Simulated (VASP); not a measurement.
A run of VASP 6.6.1 is set up as follows.

File INCAR:

```
ALGO     = Normal         # electronic algorithm
EDIFF    = 1E-7           # SCF threshold, eV
EDIFFG   = -0.04          # ionic threshold
ENCUT    = 600            # plane-wave cutoff, eV
GGA      = PE             # functional
IBRION   = 2              # ionic algorithm
ISIF     = 3              # what is computed and relaxed
ISMEAR   = 0              # smearing method
LASPH    = T              # aspherical terms in the spheres
LCHARG   = F              # write CHGCAR
LREAL    = F              # projectors in reciprocal space
LWAVE    = F              # write WAVECAR
NELM     = 60             # most SCF steps
NSW      = 90             # ionic steps
PREC     = Accurate       # precision mode
SIGMA    = 0.1            # smearing width, eV
```

File KPOINTS:

```
k-points
0
Gamma
  4 4 4
```

Contents of POSCAR:

```
BiSb3O2
1.0
    5.5873441997      0.0000000000      0.0000000000
    0.0000000000      5.5873441997      0.0000000000
    0.0000000000      0.0000000000      6.2724101748
Sb Bi O
3 1 2
Direct
    0.0000000000      0.5000000000      0.5000000000
    0.5000000000      0.0000000000      0.5000000000
    0.5000000000      0.5000000000      0.5000000000
    0.0000000000      0.0000000000      0.0000000000
    0.0000000000      0.0000000000      0.6583047179
    0.0000000000      0.0000000000      0.3416952821
```

Potentials or basis: VASP PAW PBE potentials, release 64 (Sb, Bi_d, O).

Run with:

```sh
$ cat potpaw_PBE.64/Sb/POTCAR potpaw_PBE.64/Bi_d/POTCAR potpaw_PBE.64/O/POTCAR > POTCAR
$ mpirun -np 1 vasp_std > vasp.out
```

**Question.** Predict the space group after relaxing (to 0.1 Å).

**Answer.** P4/mmm (No. 123).

**Question.** Estimate the relaxed volume.

**Answer.** 33.96 Å³/atom.

**Question.** Estimate the relaxed cell.

**Answer.** a = 5.591 Å, b = 5.591 Å, c = 6.518 Å, α = 90.00°, β = 90.00°, γ = 90.00°.

Stress tensor (GPa, compression positive):
```
-0.10  0.00  0.00
 0.00 -0.10  0.00
 0.00  0.00  0.01
```

Timing: the PBE cell relaxation behind this (6 atoms in its input) took 9.9 min on one MPI rank of Intel Xeon Platinum 8259CL (Skylake/Cascade Lake). The host was shared with other jobs, which can slow a run.
